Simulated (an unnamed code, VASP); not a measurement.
# MoH2: VASP beside the unnamed code

```
Mo H
1.0
     0.00000    2.20369    2.20369
     2.20369    0.00000    2.20369
     2.20369    2.20369    0.00000
Mo H
1 2
Direct
  0.00000 0.00000 0.00000
  0.25000 0.25000 0.25000
  0.75000 0.75000 0.75000
```

Alike in both runs: functional PBE; k mesh 8 × 8 × 8; occupations gaussian, width 0.1 eV; no spin polarisation.

The unnamed code relaxed the structure, and its values are those at the end. VASP's run is a single point on that final structure, the one shown.

|  | VASP | unnamed code |
| --- | --- | --- |
| version | VASP 6.6.1 | unnamed code |
| potentials or method | VASP PAW PBE potentials, release 64 (Mo_sv, H), cutoff 520 eV | scalar-relativistic, plane waves, PAW |
| valence electrons in the cell | 16 | 16 |

|  | VASP | unnamed code | unnamed code less VASP |
| --- | --- | --- | --- |
| gap on the k mesh at the Fermi level (eV) | none | none | - |
| pressure (GPa) | 0.3 | 0.1 | -0.15 |

A gap of «none» marks a metal or a gap that the smearing closes. The functional is the same, so the differences come from potentials, cutoffs and numerics.
